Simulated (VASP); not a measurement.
Wanted: the native input for a VASP 6.6.1 run.

| Item | Value |
| --- | --- |
| Task | single point |
| Functional | PBE |
| Dispersion | D3(BJ) |
| Potentials or basis | VASP PAW PBE potentials, release 64 (W_sv, Te) |
| Cutoff | 400 eV |
| k mesh | 9 × 9 × 1 |
| Occupations | gaussian, width 0.02 eV |
| Spin | no spin polarisation |
| Dipole correction | yes |
| Further INCAR settings | ALGO = Normal; EDIFF = 1e-06; NBANDS = 20; NELMDL = -8 |

The structure of Te2W lies in POSCAR:

```
Te2W
1.0
    3.3930000000      0.0000000000      0.0000000000
   -1.6965000000      2.9384241951      0.0000000000
    0.0000000000      0.0000000000     32.0000000000
W Te
1 2
Direct
    0.0000000000      0.0000000000      0.5000000000
    0.3333333333      0.6666666667      0.5532968750
    0.3333333333      0.6666666667      0.4467031250
```

One way to write it, as run:

INCAR

```
SYSTEM = Te2W
PREC = Accurate
ENCUT = 400
EDIFF = 1E-6
ISMEAR = 0
SIGMA = 0.02
LREAL = .False.
LASPH = .True.
NELM = 120
ALGO = Normal
ISIF = 2
LWAVE = .False.
LCHARG = .False.
LDIPOL = .True.
IDIPOL = 3
DIPOL = 0.5 0.5 0.500
GGA = PE
IVDW = 12
NBANDS = 20
GGA_COMPAT = .False.
NELMDL = -8
```

KPOINTS

```
regular mesh
0
Gamma
  9 9 1
  0 0 0
```

Potentials or basis: VASP PAW PBE potentials, release 64 (W_sv, Te).

Run with:

```bash
$ cat potpaw_PBE.64/W_sv/POTCAR potpaw_PBE.64/Te/POTCAR > POTCAR
$ mpirun -np 1 vasp_std > vasp.out
```

It gave:

```yaml
Largest_force: 3.117 eV/Å
Band_gap_on_the_k_mesh: 1.25 eV
Dispersion_energy_per_atom: -0.428 eV
```

Caveat: spin-orbit coupling is left out, which moves the levels of the heavy elements.

It took 2.4 min on 1 thread of Intel Xeon 8481C (shared host), peak memory 0.36 GiB.
